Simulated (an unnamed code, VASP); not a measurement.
## Two plane-wave programs on Mg

INCAR

```
PREC = Accurate
ENCUT = 600
EDIFF = 1E-6
ISMEAR = 0
SIGMA = 0.1
LREAL = F
LASPH = T
NELM = 120
ALGO = Normal
ISIF = 2
LWAVE = F
LCHARG = F
GGA = PE
NBANDS = 7
GGA_COMPAT = F
```

KPOINTS

```
regular mesh
0
Gamma
  6 6 6
```

POSCAR

```
Mg
1.0
    2.8624405726      0.0000000000      0.0000000000
    0.0000000000      2.8624405726      0.0000000000
    0.0000000000      0.0000000000      2.8624405726
Mg
1
Direct
    0.0000000000      0.0000000000      0.0000000000
```

Input for the unnamed code:

```yaml
crystal:
  lattice:
    - [2.8624405726, 0.0, 0.0]
    - [0.0, 2.8624405726, 0.0]
    - [0.0, 0.0, 2.8624405726]
  atoms:
    - { symbol: Mg, position: [0.0, 0.0, 0.0] }
basis:
  ecutwfc: 420
kpoints:
  mp_grid: { grid: [6, 6, 6] }
hamiltonian:
  xc: pbe
scf:
  occupations: { method: gaussian, width: 0.1 }
  lower_state_search: "off"
output:
  forces: true
  stress: true
  eigenvalues: true
```

Alike in both runs: task single point; functional PBE; k mesh 6 × 6 × 6; occupations gaussian, width 0.1 eV; no spin polarisation.

|  | VASP | unnamed code |
| --- | --- | --- |
| version | VASP 6.6.1 | unnamed code |
| potentials or method | VASP PAW PBE potentials, release 64 (Mg) | scalar-relativistic, plane waves, PAW |
| plane-wave cutoff (eV) | 600 | 420 |
| valence electrons in the cell | 2 | 10 |

The unnamed code gave:

* gap on the k mesh at the Fermi level (eV): none
* pressure (GPa): 5.1

Task: Which values does VASP return?

Result: gap on the k mesh at the Fermi level (eV): none; pressure (GPa): 5.0.

A gap of «none» marks a metal or a gap that the smearing closes. With one functional, cell and mesh, what is left measures potentials, basis and numerics. VASP's potentials hold 2 valence electrons a cell and the unnamed code's 10, so a difference there can come from the potentials and not from the codes.

The k mesh is coarse, so the values compare programs but aren't converged.
